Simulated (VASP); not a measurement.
# Au (R-3m) in VASP: single point with LDA

Aim: the single point of Au with LDA.

Program: VASP 6.6.1. These are calculated values, not measurements. Logs are shortened: lines on timing, memory, paths and dates and some standing lists are left out, and cuts for length are marked.

## 1. The cell of the first run

Symmetry: R-3m, No. 166, trigonal system. Conventional cell: a = 9.375 Å, b = 9.375 Å, c = 5.741 Å, α = 90.00°, β = 90.00°, γ = 120.00°. Au (site symmetry -3m) has 12 Au at 2.75 to 3.61 Å within 3.7 Å. Within 3.7 Å of Au (site symmetry m) lie 12 Au at 2.75 to 3.61 Å.

## 2. Single point, LDA

Contents of INCAR:

```
SYSTEM = Au
PREC = Accurate ; ENCUT = 400
EDIFF = 1E-6 ; ISMEAR = -1
SIGMA = 0.1 ; LREAL = .FALSE.
LASPH = .TRUE. ; NELM = 120
ALGO = Normal ; ISIF = 2
LWAVE = .FALSE. ; LCHARG = .FALSE.
NBANDS = 48 ; GGA_COMPAT = .FALSE.
```

Contents of KPOINTS:

```
regular mesh
0
G
  2 2 2
  0 0 0
```

Contents of POSCAR:

```
Au
1.0
   -3.3145400000      3.3145400000      3.3145400000
    3.3145400000     -3.3145400000      3.3145400000
    3.3145400000      3.3145400000     -3.3145400000
Au
7
Direct
    0.0000000000      0.0000000000      0.2500000000
    0.0000000000      0.5000000000      0.0000000000
    0.0000000000      0.5000000000      0.5000000000
    0.5000000000      0.0000000000      0.0000000000
    0.5000000000      0.0000000000      0.5000000000
    0.5000000000      0.5000000000      0.0000000000
    0.5000000000      0.5000000000      0.5000000000
```

Potentials or basis: VASP PAW LDA potentials, release 64 (Au).

On the command line:

```console
$ cat potpaw_LDA.64/Au/POTCAR > POTCAR
$ mpirun -np 1 vasp_std > vasp.out
```

OUTCAR:

```text
SYSTEM = Au
   PREC = Accurate
   ENCUT = 400
   EDIFF = 1E-6
   ISMEAR = -1
   LREAL = .FALSE.
   LASPH = .TRUE.
   NELM = 120
   ISIF = 2

 ion  position               nearest neighbor table
   1  0.000  0.000  0.250-   3 2.75   5 2.75   7 2.75   2 2.75   4 2.75   6 2.75
   2  0.000  0.500  0.000-   1 2.75   3 2.87   5 2.87   6 2.87   3 2.87   6 2.87   5 2.87   7 3.31
                             7 3.31   4 3.31   4 3.31
   3  0.000  0.500  0.500-   1 2.75   4 2.87   7 2.87   2 2.87   2 2.87   7 2.87   4 2.87   6 3.31
                             6 3.31   5 3.31   5 3.31
   4  0.500  0.000  0.000-   1 2.75   3 2.87   5 2.87   6 2.87   5 2.87   6 2.87   3 2.87   7 3.31
                             7 3.31   2 3.31   2 3.31
   5  0.500  0.000  0.500-   1 2.75   4 2.87   7 2.87   4 2.87   7 2.87   2 2.87   2 2.87   6 3.31
                             6 3.31   3 3.31   3 3.31
   6  0.500  0.500  0.000-   1 2.75   2 2.87   4 2.87   7 2.87   7 2.87   4 2.87   2 2.87   3 3.31
                             5 3.31   5 3.31   3 3.31
   7  0.500  0.500  0.500-   1 2.75   5 2.87   6 2.87   6 2.87   5 2.87   3 2.87   3 2.87   4 3.31
                             2 3.31   2 3.31   4 3.31

  LATTYP: Found a body centered cubic cell.
 ALAT       =     6.6290800000

  Lattice vectors:

 A1 = (  -3.3145400000,   3.3145400000,   3.3145400000)
 A2 = (   3.3145400000,  -3.3145400000,   3.3145400000)
 A3 = (   3.3145400000,   3.3145400000,  -3.3145400000)

Analysis of symmetry for initial positions (statically):
=====================================================================
 Subroutine PRICEL returns:
 Original cell was already a primitive cell.

 Routine SETGRP: Setting up the symmetry group for a
 body centered cubic supercell.

 Subroutine GETGRP returns: Found 12 space group operations
 (whereof  6 operations were pure point group operations)
 out of a pool of 48 trial point group operations.

The static configuration has the point symmetry C_3v.
 The point group associated with its full space group is D_3d.

Analysis of symmetry for dynamics (positions and initial velocities):
=====================================================================
 Subroutine PRICEL returns:
 Original cell was already a primitive cell.

 Routine SETGRP: Setting up the symmetry group for a
 body centered cubic supercell.

 Subroutine GETGRP returns: Found 12 space group operations
 (whereof  6 operations were pure point group operations)
 out of a pool of 48 trial point group operations.

The dynamic configuration has the point symmetry C_3v.
 The point group associated with its full space group is D_3d.

 Subroutine INISYM returns: Found 12 space group operations
 (whereof  6 operations are pure point group operations),
 and found     1 'primitive' translations

----------------------------------------------------------------------------------------

                                     Primitive cell

  volume of cell :     145.6565

  direct lattice vectors                    reciprocal lattice vectors
    -3.314540000  3.314540000  3.314540000     0.000000000  0.150850495  0.150850495
     3.314540000 -3.314540000  3.314540000     0.150850495  0.000000000  0.150850495
     3.314540000  3.314540000 -3.314540000     0.150850495  0.150850495  0.000000000

  length of vectors
     5.740951684  5.740951684  5.740951684     0.213334816  0.213334816  0.213334816

  position of ions in fractional coordinates (direct lattice)
     0.000000000  0.000000000  0.250000000
     0.000000000  0.500000000  0.000000000
     0.000000000  0.500000000  0.500000000
     0.500000000  0.000000000  0.000000000
     0.500000000  0.000000000  0.500000000
     0.500000000  0.500000000  0.000000000
     0.500000000  0.500000000  0.500000000

  ion indices of the primitive-cell ions
   primitive index   ion index
                 1           1
                 2           2
                 3           3
                 4           4
                 5           5
                 6           6
                 7           7

----------------------------------------------------------------------------------------

 KPOINTS: regular mesh

Automatic generation of k-mesh.
 Grid dimensions read from file:
 generate k-points for:    2    2    2

 Generating k-lattice:

  Cartesian coordinates                     Fractional coordinates (reciprocal lattice)
     0.000000000  0.075425248  0.075425248     0.500000000  0.000000000  0.000000000
     0.075425248  0.000000000  0.075425248     0.000000000  0.500000000  0.000000000
     0.075425248  0.075425248  0.000000000     0.000000000  0.000000000  0.500000000

  Length of vectors
     0.106667408  0.106667408  0.106667408

  Shift w.r.t. Gamma in fractional coordinates (k-lattice)
     0.000000000  0.000000000  0.000000000

 Subroutine IBZKPT returns following result:
 ===========================================

 Found      4 irreducible k-points:

 Following reciprocal coordinates:
            Coordinates               Weight
  0.000000  0.000000  0.000000      1.000000
  0.500000  0.000000  0.000000      3.000000
  0.000000  0.000000  0.500000      3.000000
  0.500000  0.500000  0.500000      1.000000
   k-points           NKPTS =      4   k-points in BZ     NKDIM =      4   number of bands    NBANDS=     48
   number of dos      NEDOS =    301   number of ions     NIONS =      7
   total plane-waves  NPLWV =  64000
   dimension x,y,z NGX =    40 NGY =   40 NGZ =   40
   dimension x,y,z NGXF=    80 NGYF=   80 NGZF=   80
   ions per type =               7
   NGX,Y,Z   is equivalent  to a cutoff of  11.58, 11.58, 11.58 a.u.
   NGXF,Y,Z  is equivalent  to a cutoff of  23.17, 23.17, 23.17 a.u.
 SYSTEM =  Au
   PREC   = accura    normal or accurate (medium, high low for compatibility)
   ISTART =      0    job   : 0-new  1-cont  2-samecut
   ICHARG =      2    charge: 1-file 2-atom 10-const
   ISPIN  =      1    spin polarized calculation?
   LNONCOLLINEAR =      F non collinear calculations
   LSORBIT =      F    spin-orbit coupling
   LASPH  =      T    aspherical Exc in radial PAW
   ENCUT  =  400.0 eV  29.40 Ry    5.42 a.u.   9.36  9.36  9.36*2*pi/ulx,y,z
   NELM   =    120;   NELMIN=  2; NELMDL= -5     # of ELM steps
   EDIFF  = 0.1E-05   stopping-criterion for ELM
   LREAL  =      F    real-space projection
   EDIFFG = 0.1E-04   stopping-criterion for IOM
   NSW    =      0    number of steps for IOM
   IBRION =     -1    ionic relax: 0-MD 1-quasi-New 2-CG
   NFREE  =      0    steps in history (QN), initial steepest desc. (CG)
   ISIF   =      2    stress and relaxation
   ISYM   =      2    0-nonsym 1-usesym 2-fastsym
   POTIM  = 0.5000    time-step for ionic-motion
   TEBEG  =    0.0;   TEEND  =   0.0 temperature during run
   PSTRESS=    0.0 pullay stress
   NELECT =      77.0000    total number of electrons
   NUPDOWN=      -1.0000    fix difference up-down
   EMIN   =  10.00;   EMAX   =-10.00  energy-range for DOS
   EFERMI =   0.00;   METHOD = LEGACY
   ISMEAR =    -1;   SIGMA  =   0.10  broadening in eV -4-tet -1-fermi 0-gaus
   EFERMI_NEDOS =   21; number of points for ismear=-14 and -15
   IALGO  =     38    algorithm
   IMIX   =      4    mixing-type and parameters
     AMIX     =   0.40;   BMIX     =  1.00
     AMIX_MAG =   1.60;   BMIX_MAG =  1.00
  volume/ion in A,a.u.               =      20.81       140.42
  Fermi-wavevector in a.u.,A,eV,Ry     =   1.323717  2.501462 23.840491  1.752227
  Thomas-Fermi vector in A             =   2.453305
   LORBIT       =      0    0 simple, 1 ext, 2 COOP (PROOUT), +10 PAW based schemes
   GGA     = CA    functional components
   LHFCALC =     F    Hartree Fock is set to
   AEXX    =    0.0000 exact exchange contribution
   IVDW    =     0    specifies the selected vdW correction
   LEPSILON=     F    determine dielectric tensor
   LRPA    =     F    only Hartree local field effects (RPA)
 non-spin polarized calculation
  energy-cutoff  :      400.00
  volume of cell :      145.66
 maximum number of plane-waves:      2659
 NGX is ok and might be reduce to    40

 number of electron      76.9999974 magnetization

 Free energy of the ion-electron system (eV)
  ---------------------------------------------------
  ext. energy  EPLUGINS =         0.00000000
  ---------------------------------------------------
  free energy    TOTEN  =       -27.72751627 eV

  energy without entropy =      -27.52468274  energy(sigma->0) =      -27.62609951

 E-fermi :   6.7321     XC(G=0): -11.6989

 val. band max:        6.6949782547   @ k =   0.5000   0.0000   0.0000
 cond. band min:       6.8397969767   @ k =   0.0000   0.0000   0.5000
 fundamental gap:      0.1448187220
 Fermi energy:         6.7321189483

 k-point     1 :       0.0000    0.0000    0.0000
  band No.  band energies     occupation
      1      -2.0948      2.00000
      2       0.1206      2.00000
      3       0.1206      2.00000
      4       0.1239      2.00000
      5       0.1239      2.00000
      6       0.3183      2.00000
[... 40 lines left out ...]
     47      10.8889      0.00000
     48      11.7909      0.00000

 k-point     2 :       0.5000    0.0000    0.0000
  band No.  band energies     occupation
      1      -0.6613      2.00000
      2      -0.1824      2.00000
      3       0.2765      2.00000
      4       0.7009      2.00000
      5       0.8008      2.00000
      6       0.9462      2.00000
[... 40 lines left out ...]
     47      13.2998      0.00000
     48      13.6234      0.00000

 k-point     3 :       0.0000    0.0000    0.5000
  band No.  band energies     occupation
      1      -0.7146      2.00000
      2      -0.1622      2.00000
      3       0.4337      2.00000
      4       0.7028      2.00000
      5       0.8279      2.00000
      6       0.9973      2.00000
[... 40 lines left out ...]
     47      13.4021      0.00000
     48      14.1036      0.00000

 k-point     4 :       0.5000    0.5000    0.5000
  band No.  band energies     occupation
      1       0.2325      2.00000
      2       0.8570      2.00000
      3       0.8570      2.00000
      4       0.9934      2.00000
      5       0.9934      2.00000
      6       1.1156      2.00000
[... 40 lines left out ...]
     47      13.8304      0.00000
     48      13.9794      0.00000

------------------------ aborting loop because EDIFF is reached ----------------------------------------

  FORCE on cell =-STRESS in cart. coord.  units (eV):
  Direction    XX          YY          ZZ          XY          YZ          ZX
  --------------------------------------------------------------------------------------
  -------------------------------------------------------------------------------------
  Total       -9.4810094     -9.4810094     -9.4810094     -0.9693935      0.9693935      0.9693935
  in kB     -104.2882491   -104.2882491   -104.2882491    -10.6630361     10.6630361     10.6630361
  external PRESSURE =    -104.2882491 kB  Pullay stress =       0.0000000 kB

 VOLUME and BASIS-vectors are now :
 -----------------------------------------------------------------------------
  energy-cutoff  :      400.00
  volume of cell :      145.66
      direct lattice vectors                 reciprocal lattice vectors
    -3.314540000  3.314540000  3.314540000     0.000000000  0.150850495  0.150850495
     3.314540000 -3.314540000  3.314540000     0.150850495  0.000000000  0.150850495
     3.314540000  3.314540000 -3.314540000     0.150850495  0.150850495  0.000000000

 POSITION                                       TOTAL-FORCE (eV/Angst)
 -----------------------------------------------------------------------------------
      0.82864      0.82864     -0.82864        -0.000000      0.000000      0.000000
      1.65727     -1.65727      1.65727        -0.335708      0.008192     -0.008192
      3.31454      0.00000      0.00000         0.335708     -0.008192      0.008192
     -1.65727      1.65727      1.65727         0.008192     -0.335708     -0.008192
      0.00000      3.31454      0.00000        -0.008192      0.335708      0.008192
      0.00000      0.00000      3.31454        -0.008192     -0.008192     -0.335708
      1.65727      1.65727      1.65727         0.008192      0.008192      0.335708
 -----------------------------------------------------------------------------------
    total drift:                                0.000000     -0.000000      0.000000

  FREE ENERGIE OF THE ION-ELECTRON SYSTEM (eV)
  ---------------------------------------------------
  free  energy   TOTEN  =       -27.7275162713 eV

  energy  without entropy=      -27.5246827416  energy(sigma->0) =      -27.62609951
```

Wall time 26 s (1 thread of Intel Xeon 8481C, shared host); peak memory 0.19 GiB.

What came out:

* Free energy: -27.7275 eV
* Pressure: -10.4 GPa
* Largest force: 0.336 eV/Å
* Band gap on the k mesh: zero (an odd number of electrons rules out a gap without spin polarisation)

Forces in eV/Å, atoms in the order of the input:
```
Au   0.000  0.000  0.000
Au  -0.336  0.008 -0.008
Au   0.336 -0.008  0.008
Au   0.008 -0.336 -0.008
Au  -0.008  0.336  0.008
Au  -0.008 -0.008 -0.336
Au   0.008  0.008  0.336
```

Levels at points of the mesh, in eV from the Fermi level:
```csv
k point,band 36,band 37,band 38,band 39,band 40,band 41
"(0.00, 0.00, 0.00)",-1.63,-0.50,0.22,0.45,0.45,0.52
"(0.50, 0.00, 0.00)",-1.90,-1.68,-0.07,-0.04,0.54,0.99
"(0.00, 0.00, 0.50)",-2.22,-1.92,-0.32,0.11,0.17,0.67
"(0.50, 0.50, 0.50)",-2.31,-2.31,-1.59,-1.44,-1.44,-0.66
```

Caveat: the k points lie up to 0.67 Å⁻¹ apart, too coarse for converged energies and pressures of a metal; spin-orbit coupling is left out, which moves the levels of the heavy elements.

The gap in the log of VASP goes by the Fermi energy; the results here count the filled bands.